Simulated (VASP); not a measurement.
# Ir (P6_3/mmc) in VASP: a series of runs

The runs below take Ir through single point, relaxation of cell and atoms, with PBEsol.

All numbers are computed with VASP 6.6.1; they aren't measurements. Logs are shortened: lines on timing, memory, paths and dates and some standing lists are left out, and cuts for length are marked.

### 1 The cell of the first run

The structure is hexagonal, space group P6_3/mmc (No. 194). The conventional cell has a = 2.731 Å, b = 2.731 Å, c = 4.369 Å, α = 90.00°, β = 90.00°, γ = 120.00°. Within 3.6 Å of Ir (site symmetry -6m2) lie 12 Ir at 2.69 to 2.73 Å.

This isn't the form of Ir at room conditions, which is fcc.

### 2 Single point, PBEsol

Input file INCAR:

```
SYSTEM = Ir
PREC = Accurate
ENCUT = 520
EDIFF = 1E-6
ISMEAR = 0
SIGMA = 0.1
LREAL = .False.
LASPH = .True.
NELM = 60
ALGO = Fast
ISIF = 2
LWAVE = .False.
LCHARG = .False.
GGA = PS
NBANDS = 16
```

Input file KPOINTS:

```
Automatic mesh
0
Gamma
  6 6 4
  0 0 0
```

Input file POSCAR:

```
Ir
1.0
    2.7311888089      0.0000000000      0.0000000000
   -1.3655944044      2.3652788910      0.0000000000
    0.0000000000      0.0000000000      4.3691682642
Ir
2
Direct
    0.3333333333      0.6666666667      0.2500000000
    0.6666666667      0.3333333333      0.7500000000
```

Potentials or basis: VASP PAW PBE potentials, release 64 (Ir).

The run is started by

```
$ cat potpaw_PBE.64/Ir/POTCAR > POTCAR
$ mpirun -np 1 vasp_std > vasp.out
```

OUTCAR:

```text
SYSTEM = Ir
   PREC = Accurate
   ENCUT = 520
   EDIFF = 1E-6
   ISMEAR = 0
   LREAL = .False.
   LASPH = .True.
   NELM = 60
   ISIF = 2
   GGA = PS

 ion  position               nearest neighbor table
   1  0.333  0.667  0.250-   2 2.69   2 2.69   2 2.69   2 2.69   2 2.69   2 2.69
   2  0.667  0.333  0.750-   1 2.69   1 2.69   1 2.69   1 2.69   1 2.69   1 2.69

  LATTYP: Found a hexagonal cell.
 ALAT       =     2.7311888089
 C/A-ratio  =     1.5997313148

  Lattice vectors:

 A1 = (   2.7311888089,   0.0000000000,   0.0000000000)
 A2 = (  -1.3655944044,   2.3652788910,   0.0000000000)
 A3 = (   0.0000000000,   0.0000000000,   4.3691682642)

Analysis of symmetry for initial positions (statically):
=====================================================================
 Subroutine PRICEL returns:
 Original cell was already a primitive cell.

 Routine SETGRP: Setting up the symmetry group for a
 hexagonal supercell.

 Subroutine GETGRP returns: Found 24 space group operations
 (whereof 12 operations were pure point group operations)
 out of a pool of 24 trial point group operations.

The static configuration has the point symmetry D_3d.
 The point group associated with its full space group is D_6h.

Analysis of symmetry for dynamics (positions and initial velocities):
=====================================================================
 Subroutine PRICEL returns:
 Original cell was already a primitive cell.

 Routine SETGRP: Setting up the symmetry group for a
 hexagonal supercell.

 Subroutine GETGRP returns: Found 24 space group operations
 (whereof 12 operations were pure point group operations)
 out of a pool of 24 trial point group operations.

The dynamic configuration has the point symmetry D_3d.
 The point group associated with its full space group is D_6h.

 Subroutine INISYM returns: Found 24 space group operations
 (whereof 12 operations are pure point group operations),
 and found     1 'primitive' translations

----------------------------------------------------------------------------------------

                                     Primitive cell

  volume of cell :      28.2249

  direct lattice vectors                    reciprocal lattice vectors
     2.731188809  0.000000000  0.000000000     0.366140926  0.211391562  0.000000000
    -1.365594404  2.365278891  0.000000000     0.000000000  0.422783125  0.000000000
     0.000000000  0.000000000  4.369168264     0.000000000  0.000000000  0.228876514

  length of vectors
     2.731188809  2.731188809  4.369168264     0.422783125  0.422783125  0.228876514
[... 78 lines left out ...]
   LREAL  =      F    real-space projection
   EDIFFG = 0.1E-04   stopping-criterion for IOM
   NSW    =      0    number of steps for IOM
   IBRION =     -1    ionic relax: 0-MD 1-quasi-New 2-CG
   NFREE  =      0    steps in history (QN), initial steepest desc. (CG)
   ISIF   =      2    stress and relaxation
   ISYM   =      2    0-nonsym 1-usesym 2-fastsym
   POTIM  = 0.5000    time-step for ionic-motion
   TEBEG  =    0.0;   TEEND  =   0.0 temperature during run
   PSTRESS=    0.0 pullay stress
   NELECT =      18.0000    total number of electrons
   NUPDOWN=      -1.0000    fix difference up-down
   EMIN   =  10.00;   EMAX   =-10.00  energy-range for DOS
   EFERMI =   0.00;   METHOD = LEGACY
   ISMEAR =     0;   SIGMA  =   0.10  broadening in eV -4-tet -1-fermi 0-gaus
   EFERMI_NEDOS =   21; number of points for ismear=-14 and -15
   IALGO  =     68    algorithm
   IMIX   =      4    mixing-type and parameters
     AMIX     =   0.40;   BMIX     =  1.00
     AMIX_MAG =   1.60;   BMIX_MAG =  1.00
  volume/ion in A,a.u.               =      14.11        95.24
  Fermi-wavevector in a.u.,A,eV,Ry     =   1.409142  2.662892 27.016827  1.985681
  Thomas-Fermi vector in A             =   2.531228
   LORBIT       =      0    0 simple, 1 ext, 2 COOP (PROOUT), +10 PAW based schemes
   GGA     = PS    functional components
   LHFCALC =     F    Hartree Fock is set to
   AEXX    =    0.0000 exact exchange contribution
   IVDW    =     0    specifies the selected vdW correction
   LEPSILON=     F    determine dielectric tensor
   LRPA    =     F    only Hartree local field effects (RPA)
 non-spin polarized calculation
 RMM-DIIS sequential band-by-band and
 Gauss-broadening in eV      SIGMA  =   0.10
  energy-cutoff  :      520.00
  volume of cell :       28.22
 maximum number of plane-waves:       780
   NGX = 11   NGY = 11   NGZ = 17

 number of electron      18.0000000 magnetization

 Free energy of the ion-electron system (eV)
  ---------------------------------------------------
  ext. energy  EPLUGINS =         0.00000000
  ---------------------------------------------------
  free energy    TOTEN  =       -19.47362124 eV

  energy without entropy =      -19.46326910  energy(sigma->0) =      -19.46844517

 E-fermi :  10.2417     XC(G=0): -14.1161

 val. band max:       10.1849645482   @ k =   0.5000   0.0000   0.2500
 cond. band min:      10.3551316221   @ k =   0.1667   0.0000   0.5000
 fundamental gap:      0.1701670739
 Fermi energy:        10.2416630134

 k-point     1 :       0.0000    0.0000    0.0000
  band No.  band energies     occupation
      1      -0.9288      2.00000
      2       2.1828      2.00000
      3       6.5378      2.00000
      4       6.5378      2.00000
      5       6.5444      2.00000
      6       7.2399      2.00000
[... 376 lines left out ...]
      3       4.8636      2.00000
      4       4.8636      2.00000
      5       6.2245      2.00000
      6       6.2245      2.00000
[... 8 lines left out ...]
     15      20.2880      0.00000
     16      20.2880      0.00000

------------------------ aborting loop because EDIFF is reached ----------------------------------------

  FORCE on cell =-STRESS in cart. coord.  units (eV):
  Direction    XX          YY          ZZ          XY          YZ          ZX
  --------------------------------------------------------------------------------------
  -------------------------------------------------------------------------------------
  Total        0.1794610      0.1794610      0.1703797      0.0000000      0.0000000      0.0000000
  in kB       10.1870331     10.1870331      9.6715394      0.0000000      0.0000000      0.0000000
  external PRESSURE =      10.0152019 kB  Pullay stress =       0.0000000 kB

 VOLUME and BASIS-vectors are now :
 -----------------------------------------------------------------------------
  energy-cutoff  :      520.00
  volume of cell :       28.22
      direct lattice vectors                 reciprocal lattice vectors
     2.731188809  0.000000000  0.000000000     0.366140926  0.211391562  0.000000000
    -1.365594404  2.365278891  0.000000000     0.000000000  0.422783125  0.000000000
     0.000000000  0.000000000  4.369168264     0.000000000  0.000000000  0.228876514

 POSITION                                       TOTAL-FORCE (eV/Angst)
 -----------------------------------------------------------------------------------
     -0.00000      1.57685      1.09229        -0.000000     -0.000000      0.000000
      1.36559      0.78843      3.27688         0.000000      0.000000      0.000000
 -----------------------------------------------------------------------------------
    total drift:                                0.000000     -0.000000     -0.000000

  FREE ENERGIE OF THE ION-ELECTRON SYSTEM (eV)
  ---------------------------------------------------
  free  energy   TOTEN  =       -19.4736212429 eV

  energy  without entropy=      -19.4632690964  energy(sigma->0) =      -19.46844517
```

stdout:

```text
POSCAR found type information on POSCAR Ir
 POSCAR found :  1 types and       2 ions
 scaLAPACK will be used
 -----------------------------------------------------------------------------
|                                                                             |
|                                                                             |
|     You enforced a specific xc type in the INCAR file but a different       |
|     I HOPE YOU KNOW WHAT YOU ARE DOING!                                     |
|                                                                             |
 -----------------------------------------------------------------------------

 LDA part: xc-table for (Slater+PW92), standard interpolation
 POSCAR, INCAR and KPOINTS ok, starting setup
 FFT: planning ... GRIDC
 FFT: planning ... GRID_SOFT
 FFT: planning ... GRID
 WAVECAR not read
 entering main loop
```

Run time: 9.7 s. Hardware: 1 thread of Intel Xeon Platinum 8488C (Sapphire Rapids), shared host; peak memory 0.13 GiB.

What came out:

- Free energy: -19.4736 eV
- Pressure: 1.0 GPa
- Band gap on the k mesh: zero (bands 9 and 10 overlap by 3.38 eV)

Caveat: the k points lie up to 0.44 Å⁻¹ apart, too coarse for converged energies and pressures of a metal; the PAW data sets were made with another functional, which shifts forces and pressure a little; spin-orbit coupling is left out, which moves the levels of the heavy elements.

[end of part 1 of 2]
